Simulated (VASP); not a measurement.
# Si (Immm) in VASP: notebook

The runs below take Si through relaxation of cell and atoms, single point, with PBE.

Everything below comes from runs of VASP 6.6.1. Logs are shortened: lines on timing, memory, paths and dates and some standing lists are left out, and cuts for length are marked.

## 1. The cell of the first run

It takes space group Immm (No. 71, orthorhombic). The conventional cell has a = 2.634 Å, b = 2.929 Å, c = 3.764 Å, α = 90.00°, β = 90.00°, γ = 90.00°. Within 3.5 Å of Si (site symmetry mmm) lie 12 Si at 2.63 to 2.93 Å.

The cell was generated, and may not be a known phase.

## 2. Relaxation of cell and atoms, PBE

The input, INCAR:

```
SYSTEM = Si
PREC = Accurate
ENCUT = 600
EDIFF = 1E-7
ISMEAR = 0
SIGMA = 0.1
LREAL = .False.
LASPH = .True.
NELM = 100
ALGO = Normal
ISIF = 3
LWAVE = .False.
LCHARG = .False.
GGA = PE
IBRION = 2
NSW = 100
EDIFFG = -0.01
```

The input, KPOINTS:

```
Automatic mesh
0
Gamma
  28 28 28
  0 0 0
```

The input, POSCAR:

```
Si
1.0
   -1.3170384377      1.4646614141      1.8819035333
    1.3170384377     -1.4646614141      1.8819035333
    1.3170384377      1.4646614141     -1.8819035333
Si
1
Direct
    0.0000000000      0.0000000000      0.0000000000
```

Potentials or basis: VASP PAW PBE potentials, release 64 (Si).

The run is started by

```
> cat potpaw_PBE.64/Si/POTCAR > POTCAR
> mpirun -np 1 vasp_std > vasp.out
```

OUTCAR:

```text
SYSTEM = Si
   PREC = Accurate
   ENCUT = 600
   EDIFF = 1E-7
   ISMEAR = 0
   LREAL = .False.
   LASPH = .True.
   NELM = 100
   ISIF = 3
   GGA = PE
   IBRION = 2
   NSW = 100
   EDIFFG = -0.01

 ion  position               nearest neighbor table
   1  0.000  0.000  0.000-

  LATTYP: Found a body centered orthorhombic cell.
 ALAT       =     2.6340768754
 B/A-ratio  =     1.1120870676
 C/A-ratio  =     1.4288903645

  Lattice vectors:

 A1 = (  -1.3170384377,   1.4646614141,   1.8819035333)
 A2 = (   1.3170384377,  -1.4646614141,   1.8819035333)
 A3 = (   1.3170384377,   1.4646614141,  -1.8819035333)

Analysis of symmetry for initial positions (statically):
=====================================================================
 Subroutine PRICEL returns:
 Original cell was already a primitive cell.

 Routine SETGRP: Setting up the symmetry group for a
 body centered orthorhombic supercell.

 Subroutine GETGRP returns: Found  8 space group operations
 (whereof  8 operations were pure point group operations)
 out of a pool of  8 trial point group operations.

The static configuration has the point symmetry D_2h.

Analysis of symmetry for dynamics (positions and initial velocities):
=====================================================================
 Subroutine PRICEL returns:
 Original cell was already a primitive cell.

 Routine SETGRP: Setting up the symmetry group for a
 body centered orthorhombic supercell.

 Subroutine GETGRP returns: Found  8 space group operations
 (whereof  8 operations were pure point group operations)
 out of a pool of  8 trial point group operations.

The dynamic configuration has the point symmetry D_2h.

 Subroutine INISYM returns: Found  8 space group operations
 (whereof  8 operations are pure point group operations),
 and found     1 'primitive' translations

----------------------------------------------------------------------------------------

                                     Primitive cell

  volume of cell :      14.5209

  direct lattice vectors                    reciprocal lattice vectors
    -1.317038438  1.464661414  1.881903533     0.000000000  0.341375826  0.265688433
     1.317038438 -1.464661414  1.881903533     0.379639641  0.000000000  0.265688433
     1.317038438  1.464661414 -1.881903533     0.379639641  0.341375826  0.000000000

  length of vectors
     2.724221763  2.724221763  2.724221763     0.432582706  0.463375226  0.510552359

  position of ions in fractional coordinates (direct lattice)
     0.000000000  0.000000000  0.000000000

  ion indices of the primitive-cell ions
   primitive index   ion index
[... 96 lines left out ...]
  Thomas-Fermi vector in A             =   2.200742
   LORBIT       =      0    0 simple, 1 ext, 2 COOP (PROOUT), +10 PAW based schemes
   GGA     = PE    functional components
   LHFCALC =     F    Hartree Fock is set to
   AEXX    =    0.0000 exact exchange contribution
   IVDW    =     0    specifies the selected vdW correction
   LEPSILON=     F    determine dielectric tensor
   LRPA    =     F    only Hartree local field effects (RPA)
 conjugate gradient relaxation of ions
 non-spin polarized calculation
 Gauss-broadening in eV      SIGMA  =   0.10
  energy-cutoff  :      600.00
  volume of cell :       14.52
 maximum number of plane-waves:       501
 NGX is ok and might be reduce to    24

--------------------------------------- Ionic step        1  -------------------------------------------

 number of electron       4.0000000 magnetization

 Free energy of the ion-electron system (eV)
  ---------------------------------------------------
  ext. energy  EPLUGINS =         0.00000000
  ---------------------------------------------------
  free energy    TOTEN  =        -4.88742006 eV

  energy without entropy =       -4.88520170  energy(sigma->0) =       -4.88631088

------------------------ aborting loop because EDIFF is reached ----------------------------------------

  FORCE on cell =-STRESS in cart. coord.  units (eV):
  Direction    XX          YY          ZZ          XY          YZ          ZX
  --------------------------------------------------------------------------------------
  -------------------------------------------------------------------------------------
  Total        0.1384859      0.0242622     -0.1507199      0.0000000      0.0000000      0.0000000
  in kB       15.2799900      2.6769928    -16.6298428      0.0000000      0.0000000      0.0000000
  external PRESSURE =       0.4423800 kB  Pullay stress =       0.0000000 kB
[... 86 lines left out ...]
  FREE ENERGIE OF THE ION-ELECTRON SYSTEM (eV)
  ---------------------------------------------------
  free  energy   TOTEN  =        -4.8932438224 eV

  energy  without entropy=       -4.8909421898  energy(sigma->0) =       -4.89209301

 E-fermi :   9.8828     XC(G=0): -11.1173

 val. band max:        9.8826877215   @ k =  -0.0357  -0.3214   0.0357
 cond. band min:       9.8831514027   @ k =  -0.1429   0.3571   0.0357
 fundamental gap:      0.0004636812
 Fermi energy:         9.8828187453

 k-point     1 :       0.0000    0.0000    0.0000
  band No.  band energies     occupation
      1      -4.3597      2.00000
      2      20.0694      0.00000
      3      20.1630      0.00000
      4      20.2585      0.00000
      5      22.2120      0.00000
      6      23.3006      0.00000
[... 199 lines left out ...]
 k-point    24 :       0.2857    0.0357   -0.0000
  band No.  band energies     occupation
      1      -1.8430      2.00000
      2       8.6904      2.00000
      3      17.8282      0.00000
      4      19.9589      0.00000
      5      21.4751      0.00000
      6      22.3941      0.00000

 [... further k-points ...]

[... ionic steps 4 to 44 ...]

--------------------------------------- Ionic step       45  -------------------------------------------

 number of electron       4.0000000 magnetization

------------------------ aborting loop because EDIFF is reached ----------------------------------------
[... 65 lines left out ...]
--------------------------------------- Ionic step       47  -------------------------------------------

 number of electron       4.0000000 magnetization

 Free energy of the ion-electron system (eV)
  ---------------------------------------------------
  ext. energy  EPLUGINS =         0.00000000
  ---------------------------------------------------
  free energy    TOTEN  =        -4.94065014 eV

  energy without entropy =       -4.93843613  energy(sigma->0) =       -4.93954313

 E-fermi :  10.0707     XC(G=0): -11.1714

 val. band max:       10.0695788237   @ k =  -0.3214   0.3214   0.3214
 cond. band min:      10.0711425999   @ k =   0.1429   0.2500   0.0714
 fundamental gap:      0.0015637762
 Fermi energy:        10.0707041016

 k-point     1 :       0.0000    0.0000    0.0000
  band No.  band energies     occupation
      1      -4.3210      2.00000
      2      19.4377      0.00000
      3      19.7356      0.00000
      4      19.7372      0.00000
      5      22.7406      0.00000
      6      23.5918      0.00000
[... 235 lines left out ...]
  FREE ENERGIE OF THE ION-ELECTRON SYSTEM (eV)
  ---------------------------------------------------
  free  energy   TOTEN  =        -4.9406501418 eV

  energy  without entropy=       -4.9384361262  energy(sigma->0) =       -4.93954313

 reached required accuracy - stopping structural energy minimisation
```

OSZICAR:

```text
N       E                     dE             d eps       ncg     rms          rms(c)
DAV:   1    -0.971088165381E+00   -0.97109E+00   -0.19512E+03 38778   0.577E+02
DAV:   2    -0.487055241101E+01   -0.38995E+01   -0.36468E+01 50616   0.453E+01
DAV:   3    -0.490832350765E+01   -0.37771E-01   -0.37545E-01 47202   0.473E+00
[... 325 lines left out ...]
  46 F= -.49406420E+01 E0= -.49395285E+01  d E =-.307542E-04
       N       E                     dE             d eps       ncg     rms          rms(c)
DAV:   1    -0.494065364858E+01   -0.11663E-04   -0.38595E-04 47796   0.115E-01    0.129E-02
DAV:   2    -0.494065136278E+01    0.22858E-05   -0.48839E-06 46266   0.184E-02    0.795E-03
DAV:   3    -0.494065012503E+01    0.12377E-05   -0.25269E-06 49224   0.879E-03    0.111E-03
DAV:   4    -0.494065014177E+01   -0.16736E-07   -0.61982E-08 25542   0.227E-03
  47 F= -.49406501E+01 E0= -.49395431E+01  d E =-.818085E-05
```

CONTCAR:

```text
Si
   1.00000000000000
    -1.3269941988759291    1.6528787731811345    1.6535044596635133
     1.3269941988759286   -1.6528787731811336    1.6535044596635124
     1.3269941988759315    1.6528787731811376   -1.6535044596635124
  Si
     1
Direct
     0.0000000000000000    0.0000000000000000    0.0000000000000000

  0.00000000E+00  0.00000000E+00  0.00000000E+00
```

It took 57 min on 1 thread of Intel Xeon Platinum 8488C (Sapphire Rapids), shared host; peak memory 0.42 GiB.

What came out:

```
Free energy                           : -4.9407 eV
Relaxed volume                        : 14.51 Å³/atom
Relaxed cell                          : a = 2.688 Å, b = 2.688 Å, c = 2.688 Å, α = 120.84°, β = 104.12°, γ = 104.09°
Space group after relaxing (to 0.1 Å) : I4/mmm (No. 139)
Energy gained by relaxing             : 53.2 meV/atom
Ionic steps                           : 47
Pressure after relaxing               : 0.0 GPa
Band gap on the k mesh                : zero (bands 2 and 3 overlap by 13.01 eV)
```

Step by step:
| step | energy change (eV) | largest force (eV/Å) | pressure (GPa) | volume (Å³) |
| --- | --- | --- | --- | --- |
| 1 | 0.0000 | 0.0000 | 0.04 | 14.52 |
| 3 | -0.0058 | 0.0000 | -0.18 | 14.54 |
| 5 | -0.0179 | 0.0000 | 1.73 | 14.35 |
| 7 | -0.0227 | 0.0000 | 0.89 | 14.43 |
| 9 | -0.0231 | 0.0000 | 0.08 | 14.56 |
| 11 | -0.0233 | 0.0000 | -0.15 | 14.59 |
| 13 | -0.0240 | 0.0000 | -0.84 | 14.70 |
| 15 | -0.0247 | 0.0000 | -2.83 | 15.04 |
| 17 | -0.0252 | 0.0000 | -2.02 | 14.88 |
| 19 | -0.0253 | 0.0000 | -2.05 | 14.88 |
| 21 | -0.0253 | 0.0000 | -2.15 | 14.90 |
| 23 | -0.0254 | 0.0000 | -2.12 | 14.90 |
| 25 | -0.0258 | 0.0000 | -2.04 | 14.88 |
| 27 | -0.0277 | 0.0000 | -1.71 | 14.82 |
| 29 | -0.0343 | 0.0000 | -0.35 | 14.57 |
| 31 | -0.0333 | 0.0000 | 6.83 | 13.56 |
| 33 | -0.0431 | 0.0000 | 2.76 | 14.07 |
| 35 | -0.0485 | 0.0000 | 2.92 | 14.06 |
| 37 | -0.0518 | 0.0000 | 1.63 | 14.23 |
| 39 | -0.0530 | 0.0000 | -0.02 | 14.49 |
| 41 | -0.0531 | 0.0000 | 0.04 | 14.48 |
| 43 | -0.0532 | 0.0000 | 0.05 | 14.49 |
| 45 | -0.0532 | 0.0000 | 0.00 | 14.50 |
| 47 | -0.0532 | 0.0000 | -0.04 | 14.51 |

Final structure:
```cif
data_structure
_symmetry_space_group_name_H-M 'P 1'
_symmetry_Int_Tables_number 1
_cell_length_a 2.6883
_cell_length_b 2.6883
_cell_length_c 2.6883
_cell_angle_alpha 120.843
_cell_angle_beta 104.119
_cell_angle_gamma 104.086
_cell_volume 14.51
loop_
_atom_site_label
_atom_site_type_symbol
_atom_site_fract_x
_atom_site_fract_y
_atom_site_fract_z
_atom_site_occupancy
Si1 Si 0.00000 0.00000 0.00000 1
```

## 3. Single point, PBE

The input, INCAR:

```
ALGO = Normal
EDIFF = 1E-7
ENCUT = 520
GGA = PE
ISIF = 2
ISMEAR = 0
LASPH = True
LCHARG = False
LREAL = False
LWAVE = False
NBANDS = 8
NELM = 80
PREC = Accurate
SIGMA = 0.1
```

The input, KPOINTS:

```
k-points
0
Gamma
  8 8 8
```

POSCAR is that of step 2.

Potentials or basis: VASP PAW PBE potentials, release 64 (Si).

The run is started by

```
> cat potpaw_PBE.64/Si/POTCAR > POTCAR
> mpirun -np 1 vasp_std > vasp.out
```

It took 4.7 s on 1 thread of Intel Xeon Platinum 8559C (Emerald Rapids), shared host; peak memory 0.12 GiB.

It converged, with:

* Free energy: -4.9034 eV
* Pressure: -0.1 GPa
* Band gap on the k mesh: zero (bands 2 and 3 overlap by 12.81 eV)

Stress tensor (GPa, compression positive):
```
-0.05  0.00  0.00
 0.00 -0.04  0.00
 0.00  0.00 -0.16
```

Levels at points of the mesh, in eV from the Fermi level:
```
           k point  band 1  band 2  band 3  band 4  band 5  band 6  band 7
(0.00, 0.00, 0.00)  -14.63    9.45    9.99   10.28   11.75   12.54   13.34
(0.50, 0.00, 0.00)   -8.50   -7.35    9.21    9.33   10.80   11.79   13.84
(0.00, 0.50, 0.00)   -7.05   -6.88    6.75    7.93    8.75   10.85   13.05
(0.50, 0.50, 0.00)   -5.74   -4.98    3.14    3.53    4.42    6.96   22.92
(0.50, 0.50, 0.50)   -5.12   -4.13    0.68    3.08    4.45    6.98   24.35
```

Caveat: the k points lie up to 0.36 Å⁻¹ apart, too coarse for converged energies and pressures of a metal.

(Continued in part 2 of 2.)

The gap in the log of VASP goes by the Fermi energy; the results here count the filled bands.